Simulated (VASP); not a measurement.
# Ni (P6_3/mmc) in VASP: single point with PBEsol

Aim: the single point of Ni with PBEsol.

Program: VASP 6.6.1. These are calculated values, not measurements. Logs are shortened: lines on timing, memory, paths and dates and some standing lists are left out, and cuts for length are marked.

## 1. The cell of the first run

The structure is hexagonal, space group P6_3/mmc (No. 194). The conventional cell has a = 2.451 Å, b = 2.451 Å, c = 4.010 Å, α = 90.00°, β = 90.00°, γ = 120.00°. Ni (site symmetry -6m2) has 12 Ni at 2.45 Å within 3.2 Å.

This isn't the form of Ni at room conditions, which is fcc.

## 2. Single point, PBEsol, collinear spin, ferromagnetic start

INCAR

```
PREC     = Accurate       # precision mode
ENCUT    = 600            # plane-wave cutoff, eV
EDIFF    = 1E-6           # SCF threshold, eV
ISMEAR   = 0              # smearing method
SIGMA    = 0.1            # smearing width, eV
LREAL    = F              # projectors in reciprocal space
LASPH    = T              # aspherical terms in the spheres
NELM     = 200            # most SCF steps
ALGO     = Normal         # electronic algorithm
ISIF     = 2              # what is computed and relaxed
LWAVE    = F              # write WAVECAR
LCHARG   = F              # write CHGCAR
ISPIN    = 2              # spin polarisation
MAGMOM   = 0.89 0.89      # initial moments
LORBIT   = 11             # projections on sites
LMAXMIX  = 4              # l up to which the mixer works
GGA      = PS             # functional
NBANDS   = 21             # bands
GGA_COMPAT= F
```

KPOINTS

```
Automatic mesh
0
Gamma
  12 12 4
```

POSCAR

```
Ni
1.0
    2.4509255662      0.0000000000      0.0000000000
   -1.2254627831      2.1225638031      0.0000000000
    0.0000000000      0.0000000000      4.0103172602
Ni
2
Direct
    0.3333333333      0.6666666667      0.2500000000
    0.6666666667      0.3333333333      0.7500000000
```

Potentials or basis: VASP PAW PBE potentials, release 64 (Ni).

Run with:

```bash
cat potpaw_PBE.64/Ni/POTCAR > POTCAR
mpirun -np 1 vasp_std > vasp.out
```

OUTCAR:

```text
PREC = Accurate
   ENCUT = 600
   EDIFF = 1E-6
   ISMEAR = 0
   LREAL = F
   LASPH = T
   NELM = 200
   ISIF = 2
   ISPIN = 2
   LORBIT = 11
   GGA = PS

 ion  position               nearest neighbor table
   1  0.333  0.667  0.250-   2 2.45   2 2.45   2 2.45   2 2.45   2 2.45   2 2.45
   2  0.667  0.333  0.750-   1 2.45   1 2.45   1 2.45   1 2.45   1 2.45   1 2.45

  LATTYP: Found a hexagonal cell.
 ALAT       =     2.4509255662
 C/A-ratio  =     1.6362460433

  Lattice vectors:

 A1 = (   2.4509255662,   0.0000000000,   0.0000000000)
 A2 = (  -1.2254627831,   2.1225638031,   0.0000000000)
 A3 = (   0.0000000000,   0.0000000000,   4.0103172602)

Analysis of symmetry for initial positions (statically):
=====================================================================
 Subroutine PRICEL returns:
 Original cell was already a primitive cell.

 Routine SETGRP: Setting up the symmetry group for a
 hexagonal supercell.

 Subroutine GETGRP returns: Found 24 space group operations
 (whereof 12 operations were pure point group operations)
 out of a pool of 24 trial point group operations.

The static configuration has the point symmetry D_3d.
 The point group associated with its full space group is D_6h.

Analysis of symmetry for dynamics (positions and initial velocities):
=====================================================================
 Subroutine PRICEL returns:
 Original cell was already a primitive cell.

 Routine SETGRP: Setting up the symmetry group for a
 hexagonal supercell.

 Subroutine GETGRP returns: Found 24 space group operations
 (whereof 12 operations were pure point group operations)
 out of a pool of 24 trial point group operations.

The dynamic configuration has the point symmetry D_3d.
 The point group associated with its full space group is D_6h.

Analysis of structural, dynamic, and magnetic symmetry:
=====================================================================
 Subroutine PRICEL returns:
 Original cell was already a primitive cell.

 Routine SETGRP: Setting up the symmetry group for a
 hexagonal supercell.

 Subroutine GETGRP returns: Found 24 space group operations
 (whereof 12 operations were pure point group operations)
 out of a pool of 24 trial point group operations.

The overall configuration has the point symmetry D_3d.
 The point group associated with its full space group is D_6h.

 Subroutine INISYM returns: Found 24 space group operations
 (whereof 12 operations are pure point group operations),
 and found     1 'primitive' translations

----------------------------------------------------------------------------------------

                                     Primitive cell

  volume of cell :      20.8627

  direct lattice vectors                    reciprocal lattice vectors
     2.450925566  0.000000000  0.000000000     0.408009127  0.235564179  0.000000000
    -1.225462783  2.122563803  0.000000000     0.000000000  0.471128358  0.000000000
     0.000000000  0.000000000  4.010317260     0.000000000  0.000000000  0.249356830

  length of vectors
     2.450925566  2.450925566  4.010317260     0.471128358  0.471128358  0.249356830

  position of ions in fractional coordinates (direct lattice)
     0.333333333  0.666666667  0.250000000
     0.666666667  0.333333333  0.750000000

  ion indices of the primitive-cell ions
   primitive index   ion index
                 1           1
                 2           2

----------------------------------------------------------------------------------------

 KPOINTS: Automatic mesh

Automatic generation of k-mesh.
 Grid dimensions read from file:
 generate k-points for:   12   12    4

 Generating k-lattice:

  Cartesian coordinates                     Fractional coordinates (reciprocal lattice)
     0.034000761  0.019630348  0.000000000     0.083333333  0.000000000  0.000000000
     0.000000000  0.039260697  0.000000000     0.000000000  0.083333333  0.000000000
     0.000000000  0.000000000  0.062339208     0.000000000  0.000000000  0.250000000

  Length of vectors
     0.039260697  0.039260697  0.062339208

  Shift w.r.t. Gamma in fractional coordinates (k-lattice)
     0.000000000  0.000000000  0.000000000

 Subroutine IBZKPT returns following result:
 ===========================================

 Found     57 irreducible k-points:

 Following reciprocal coordinates:
            Coordinates               Weight
  0.000000  0.000000  0.000000      1.000000
  0.083333 -0.000000  0.000000      6.000000
  0.166667  0.000000  0.000000      6.000000
  0.250000  0.000000  0.000000      6.000000
  0.333333  0.000000  0.000000      6.000000
  0.416667 -0.000000  0.000000      6.000000
[... 16 lines left out ...]
  0.250000  0.000000  0.250000     12.000000
  0.333333  0.000000  0.250000     12.000000
 [... further k-points ...]
   k-points           NKPTS =     57   k-points in BZ     NKDIM =     57   number of bands    NBANDS=     21
   number of dos      NEDOS =    301   number of ions     NIONS =      2
   total plane-waves  NPLWV =  12800
   dimension x,y,z NGX =    20 NGY =   20 NGZ =   32
   dimension x,y,z NGXF=    40 NGYF=   40 NGZF=   64
   ions per type =               2
   NGX,Y,Z   is equivalent  to a cutoff of  13.57, 13.57, 13.27 a.u.
   NGXF,Y,Z  is equivalent  to a cutoff of  27.13, 27.13, 26.53 a.u.
 SYSTEM =  unknown system
   PREC   = accura    normal or accurate (medium, high low for compatibility)
   ISTART =      0    job   : 0-new  1-cont  2-samecut
   ICHARG =      2    charge: 1-file 2-atom 10-const
   ISPIN  =      2    spin polarized calculation?
   LNONCOLLINEAR =      F non collinear calculations
   LSORBIT =      F    spin-orbit coupling
   LASPH  =      T    aspherical Exc in radial PAW
   ENCUT  =  600.0 eV  44.10 Ry    6.64 a.u.   4.90  4.90  8.01*2*pi/ulx,y,z
   NELM   =    200;   NELMIN=  2; NELMDL= -5     # of ELM steps
   EDIFF  = 0.1E-05   stopping-criterion for ELM
   LREAL  =      F    real-space projection
   EDIFFG = 0.1E-04   stopping-criterion for IOM
   NSW    =      0    number of steps for IOM
   IBRION =     -1    ionic relax: 0-MD 1-quasi-New 2-CG
   NFREE  =      0    steps in history (QN), initial steepest desc. (CG)
   ISIF   =      2    stress and relaxation
   ISYM   =      2    0-nonsym 1-usesym 2-fastsym
   POTIM  = 0.5000    time-step for ionic-motion
   TEBEG  =    0.0;   TEEND  =   0.0 temperature during run
   PSTRESS=    0.0 pullay stress
   NELECT =      20.0000    total number of electrons
   NUPDOWN=      -1.0000    fix difference up-down
   EMIN   =  10.00;   EMAX   =-10.00  energy-range for DOS
   EFERMI =   0.00;   METHOD = LEGACY
   ISMEAR =     0;   SIGMA  =   0.10  broadening in eV -4-tet -1-fermi 0-gaus
   EFERMI_NEDOS =   21; number of points for ismear=-14 and -15
   IALGO  =     38    algorithm
   IMIX   =      4    mixing-type and parameters
     AMIX     =   0.40;   BMIX     =  1.00
     AMIX_MAG =   1.60;   BMIX_MAG =  1.00
  volume/ion in A,a.u.               =      10.43        70.39
  Fermi-wavevector in a.u.,A,eV,Ry     =   1.614216  3.050426 35.452606  2.605693
  Thomas-Fermi vector in A             =   2.709160
   LORBIT       =     11    0 simple, 1 ext, 2 COOP (PROOUT), +10 PAW based schemes
   GGA     = PS    functional components
   LHFCALC =     F    Hartree Fock is set to
   AEXX    =    0.0000 exact exchange contribution
   IVDW    =     0    specifies the selected vdW correction
   LEPSILON=     F    determine dielectric tensor
   LRPA    =     F    only Hartree local field effects (RPA)
 spin polarized calculation
 Gauss-broadening in eV      SIGMA  =   0.10
  energy-cutoff  :      600.00
  volume of cell :       20.86
 maximum number of plane-waves:       710
 NGX is ok and might be reduce to    20

 number of electron      19.9999987 magnetization       1.3938833

 Free energy of the ion-electron system (eV)
  ---------------------------------------------------
  ext. energy  EPLUGINS =         0.00000000
  ---------------------------------------------------
  free energy    TOTEN  =       -12.23330831 eV

  energy without entropy =      -12.21451728  energy(sigma->0) =      -12.22391279

 E-fermi :   9.8409     XC(G=0): -13.6878

 val. band max:        9.8386072666   @ k =   0.4167  -0.0000   0.0000
 cond. band min:       9.8503342055   @ k =   0.2500   0.0000   0.2500
 fundamental gap:      0.0117269390
 Fermi energy:         9.8409127695

 spin component 1

 k-point     1 :       0.0000    0.0000    0.0000
  band No.  band energies     occupation
      1       0.4287      1.00000
      2       4.6868      1.00000
      3       7.2242      1.00000
      4       7.3271      1.00000
      5       7.3271      1.00000
      6       7.6148      1.00000
[... 13 lines left out ...]
     20      36.3586      0.00000
     21      41.2643      0.00000
[... 529 lines left out ...]
 k-point    24 :       0.3333    0.0000    0.2500
  band No.  band energies     occupation
      1       4.0801      1.00000
      2       5.4436      1.00000
      3       5.9269      1.00000
      4       6.5776      1.00000
      5       7.3079      1.00000
      6       7.6001      1.00000
[... 13 lines left out ...]
     20      33.4916      0.00000
     21      36.6880      0.00000

 [... further k-points ...]

 spin component 2

 k-point     1 :       0.0000    0.0000    0.0000
  band No.  band energies     occupation
      1       0.4382      1.00000
      2       5.1279      1.00000
      3       7.9743      1.00000
      4       8.0516      1.00000
      5       8.0516      1.00000
      6       8.3598      1.00000
[... 13 lines left out ...]
     20      36.4852      0.00000
     21      41.3893      0.00000
[... 529 lines left out ...]
 k-point    24 :       0.3333    0.0000    0.2500
  band No.  band energies     occupation
      1       4.2276      1.00000
      2       5.8899      1.00000
      3       6.4917      1.00000
      4       7.1924      1.00000
      5       7.9551      1.00000
      6       8.3131      1.00000
[... 13 lines left out ...]
     20      33.6018      0.00000
     21      36.8024      0.00000

 [... further k-points ...]

------------------------ aborting loop because EDIFF is reached ----------------------------------------

  FORCE on cell =-STRESS in cart. coord.  units (eV):
  Direction    XX          YY          ZZ          XY          YZ          ZX
  --------------------------------------------------------------------------------------
  -------------------------------------------------------------------------------------
  Total       -0.0436218     -0.0436218     -0.0426940      0.0000000      0.0000000      0.0000000
  in kB       -3.3499977     -3.3499977     -3.2787495      0.0000000      0.0000000      0.0000000
  external PRESSURE =      -3.3262483 kB  Pullay stress =       0.0000000 kB

 VOLUME and BASIS-vectors are now :
 -----------------------------------------------------------------------------
  energy-cutoff  :      600.00
  volume of cell :       20.86
      direct lattice vectors                 reciprocal lattice vectors
     2.450925566  0.000000000  0.000000000     0.408009127  0.235564179  0.000000000
    -1.225462783  2.122563803  0.000000000     0.000000000  0.471128358  0.000000000
     0.000000000  0.000000000  4.010317260     0.000000000  0.000000000  0.249356830

 POSITION                                       TOTAL-FORCE (eV/Angst)
 -----------------------------------------------------------------------------------
     -0.00000      1.41504      1.00258         0.000000     -0.000000      0.000000
      1.22546      0.70752      3.00774        -0.000000      0.000000      0.000000
 -----------------------------------------------------------------------------------
    total drift:                                0.000000     -0.000000     -0.000000

  FREE ENERGIE OF THE ION-ELECTRON SYSTEM (eV)
  ---------------------------------------------------
  free  energy   TOTEN  =       -12.2333083073 eV

  energy  without entropy=      -12.2145172812  energy(sigma->0) =      -12.22391279

 total charge

# of ion       s       p       d       tot
------------------------------------------
    1        0.520   0.544   8.327   9.391
    2        0.520   0.544   8.327   9.391
--------------------------------------------------
tot          1.040   1.088  16.655  18.782

 magnetization (x)

# of ion       s       p       d       tot
------------------------------------------
    1       -0.002  -0.022   0.726   0.701
    2       -0.002  -0.022   0.726   0.701
--------------------------------------------------
tot         -0.005  -0.044   1.451   1.403
```

It took 75 s on 1 thread of Intel Xeon 8481C, shared host; peak memory 0.17 GiB.

Results:

```yaml
Free_energy: -12.2333 eV
Pressure: -0.3 GPa
Net_moment: 1.39 μB per cell
Site_moments: Ni +0.70 μB
Valence_electrons_inside_the_program's_atomic_spheres: Ni 9.39
```

Caveat: the k points lie up to 0.39 Å⁻¹ apart; the PAW data sets were made with another functional, which shifts forces and pressure a little.
